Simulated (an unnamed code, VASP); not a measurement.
One calculation of HfO2, two programs

```
CELL_PARAMETERS angstrom
4.81353 0.00000 0.00000
0.00000 4.81353 0.00000
0.00000 0.00000 3.20542
ATOMIC_POSITIONS crystal
Hf 0.50000 0.50000 0.50000
Hf 0.00000 0.00000 0.00000
O 0.80504 0.19496 0.50000
O 0.69496 0.69496 0.00000
O 0.30504 0.30504 0.00000
O 0.19496 0.80504 0.50000
```

Alike in both runs: functional HSE06; k mesh 4 × 4 × 6; occupations fermi-dirac, width 0.05 eV; no spin polarisation.

|  | VASP | unnamed code |
| --- | --- | --- |
| version | VASP 6.6.1 | unnamed code |
| potentials or method | VASP PAW PBE potentials, release 64 (Hf_pv, O) | unnamed-code PAW |
| plane-wave cutoff (eV) | 520 | 420 |
| valence electrons in the cell | 44 | 76 |
| task | single point | band structure |

```tsv
	VASP	unnamed code	unnamed code less VASP
gap on the k mesh at the Fermi level (eV)	5.58	5.69	+0.110
least direct gap on the mesh (eV)	5.58	5.69	+0.110
pressure (GPa)	-0.2	3.9	+4.10
traceless stress, the component that is largest in VASP (GPa)	-0.25	0.65	+0.901
rms of the force components (eV/Å)	0.036	0.010	-0.0258
```

Atom by atom the forces differ by 0.026 eV/Å (rms over components). With one functional, cell and mesh, what is left measures potentials, basis and numerics. VASP's potentials hold 44 valence electrons a cell and the unnamed code's 76, so a difference there can come from the potentials and not from the codes.

Neither program's run includes spin-orbit coupling.

Run times:

- unnamed code: 95 s of wall time on 1 NVIDIA H100 GPU, with 2 threads of an AMD EPYC 7R13 (Zen 3).

Each run was timed once on a host shared with other jobs, which can slow it. A run may also have computed things that aren't shown. The unnamed code was a development build.
